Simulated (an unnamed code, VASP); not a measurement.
BaN: VASP beside the unnamed code

```
Ba N
1.0
     0.00000    3.48183    3.48183
     3.48183    0.00000    3.48183
     3.48183    3.48183    0.00000
Ba N
2 2
Direct
  0.00000 0.00000 0.00000
  0.25000 0.25000 0.25000
  0.75000 0.75000 0.75000
  0.50000 0.50000 0.50000
```

Alike in both runs: functional PBE; k mesh 4 × 4 × 4; occupations gaussian, width 0.1 eV; collinear spin.

The unnamed code relaxed the structure, and its values are those at the end. VASP's run is a single point on that final structure, the one shown.

```csv
,VASP,unnamed code
version,VASP 6.6.1,unnamed code
potentials or method,"VASP PAW PBE potentials, release 64 (Ba_sv, N_h)","scalar-relativistic, plane waves, PAW"
plane-wave cutoff (eV),1330,420
valence electrons in the cell,30,30
```

```tsv
	VASP	unnamed code	unnamed code less VASP
gap on the k mesh at the Fermi level (eV)	none	none	-
pressure (GPa)	2.3	0.0	-2.31
net moment per atom (μB)	0.50	0.50	0.000
size of the moment on the site where the two differ most (μB)	0.46	1.01	+0.548
```

Site moments also hang on the region over which each program counts them. A gap of «none» marks a metal or a gap that the smearing closes.

The k mesh is coarse, so the values compare programs but aren't converged. Spin-orbit coupling is off throughout.

How long it took:

|  | VASP | unnamed code |
| --- | --- | --- |
| wall time | not given | 4.8 s |
| run on | 1 core | 1 thread |
| processor | Intel Xeon Platinum 8375C (Ice Lake) | AMD EPYC 9R45 (Zen 5) |
| launch command | `mpirun -np 1 vasp_std > vasp.out` | `dft run input.yaml --threads 1 --pin off --max-ram 2560MiB --backend cpu --events-out ev --progress --plain --runs-dir out` |

Each time is that of a single run on a shared host, so it is rough. The unnamed code's time covers its whole relaxation, of 6 steps. The unnamed code was a development build. These times show the scale of the cost.
